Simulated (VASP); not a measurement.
Wanted: the native input for a VASP 6.6.1 run.

```
Task                   : single point
Functional             : PBEsol
Potentials or basis    : VASP PAW PBE potentials, release 64 (Co)
Cutoff                 : 520 eV
k mesh                 : 16 × 16 × 16
Occupations            : fermi-dirac, width 0.1 eV
Spin                   : no spin polarisation
Dipole correction      : no
Further INCAR settings : ALGO = Normal; EDIFF = 1e-07; NBANDS = 10
```

The structure of Co lies in POSCAR:

```
Co
1.0
    2.3364604785      0.0000000000      0.0000000000
    0.0000000000      2.3364604785      0.0000000000
    0.0000000000      0.0000000000      2.3364604785
Co
1
Direct
    0.0000000000      0.0000000000      0.0000000000
```

This cell differs from its parent crystal: volume scaled by 1.12.

One way to write it, as run:

INCAR

```
SYSTEM = Co
PREC = Accurate
ENCUT = 520
EDIFF = 1E-7
ISMEAR = -1
SIGMA = 0.1
LREAL = .False.
LASPH = .True.
NELM = 100
ALGO = Normal
ISIF = 2
LWAVE = .False.
LCHARG = .True.
GGA = PS
LELF = .True.
LVHAR = .True.
NBANDS = 10
```

KPOINTS

```
Automatic mesh
0
Gamma
  16 16 16
  0 0 0
```

Potentials or basis: VASP PAW PBE potentials, release 64 (Co).

Launch:

```console
$ cat potpaw_PBE.64/Co/POTCAR > POTCAR
$ mpirun -np 1 vasp_std > vasp.out
```

Results of the run:

```json
{"Pressure": "-18.4 GPa"}
```

Caveat: the PAW data sets were made with another functional, which shifts forces and pressure a little; the run has no spin polarisation.

It took 31 s on 1 thread of AMD EPYC 7R13 (shared host), peak memory 0.1 GiB.
